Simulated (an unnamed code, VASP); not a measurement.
## SiC in VASP and in the unnamed code

File INCAR:

```
SYSTEM = SiC
PREC     = Accurate       ! precision mode
ENCUT    = 520            ! plane-wave cutoff, eV
EDIFF    = 1E-6           ! SCF threshold, eV
ISMEAR   = 0              ! smearing method
SIGMA    = 0.05           ! smearing width, eV
LREAL    = .False.        ! projectors in reciprocal space
LASPH    = .True.         ! aspherical terms in the spheres
NELM     = 60             ! most SCF steps
ALGO     = Normal         ! electronic algorithm
ISIF     = 2              ! what is computed and relaxed
LWAVE    = .False.        ! write WAVECAR
LCHARG   = .False.        ! write CHGCAR
GGA      = CA             ! functional
NBANDS   = 16             ! bands
```

KPOINTS

```
regular mesh
0
Gamma
  12 12 6
  0 0 0
```

File POSCAR:

```
SiC
1.0
    2.9787958993      0.0000000000      0.0000000000
   -1.4893979497      2.5797129215      0.0000000000
    0.0000000000      0.0000000000      5.2802136111
Si C
2 2
Direct
    0.3333333333      0.6666666667      0.0046041256
    0.6666666667      0.3333333333      0.5046041256
    0.3333333333      0.6666666667      0.3953475106
    0.6666666667      0.3333333333      0.8953475106
```

Input for the unnamed code:

```yaml
crystal:
  lattice:
    - [2.9787958993, 0.0, 0.0]
    - [-1.4893979497, 2.5797129215, 0.0]
    - [0.0, 0.0, 5.2802136111]
  atoms:
    - { symbol: Si, position: [0.3333333333, 0.6666666667, 0.0046041256] }
    - { symbol: Si, position: [0.6666666667, 0.3333333333, 0.5046041256] }
    - { symbol: C, position: [0.3333333333, 0.6666666667, 0.3953475106] }
    - { symbol: C, position: [0.6666666667, 0.3333333333, 0.8953475106] }
basis:
  ecutwfc: 520.0
kpoints:
  mp_grid: { grid: [12, 12, 6] }
hamiltonian:
  xc: lda
  pseudopotentials: { kind: paw, paw: { folder: soft_1 } }
scf:
  occupations: { method: gaussian, width: 0.05 }
output:
  forces: true
  stress: true
  eigenvalues: true
```

Alike in both runs: task single point; functional LDA; k mesh 12 × 12 × 6; occupations gaussian, width 0.05 eV; no spin polarisation.

```csv
,VASP,unnamed code
version,VASP 6.6.1,unnamed code
potentials or method,"VASP PAW LDA potentials, release 64 (Si, C), cutoff 520 eV","scalar-relativistic, plane waves, PAW"
valence electrons in the cell,16,16
```

```tsv
	VASP	unnamed code	unnamed code less VASP
gap on the k mesh at the Fermi level (eV)	2.42	2.44	+0.016
least direct gap on the mesh (eV)	4.67	4.66	-0.005
pressure (GPa)	5.7	5.3	-0.35
traceless stress, the component that is largest in VASP (GPa)	-29.97	-29.77	+0.202
rms of the force components (eV/Å)	0.836	0.831	-0.0043
```

LDA's correlation is that of Perdew and Zunger in VASP and of Perdew and Wang (1992) in the unnamed code. Atom by atom the forces differ by 0.004 eV/Å (rms over components).

Cost of the runs:

- unnamed code: 10 s of wall time on 1 thread of an Arm Neoverse N1, started by `dft run input.yaml --threads 1 --pin off --max-ram 2048MiB --backend cpu --events-out ev --progress --plain --runs-dir out`.

Each run was timed once on a shared host, so it is rough. A time includes anything else that the run computed. The unnamed code was a development build.
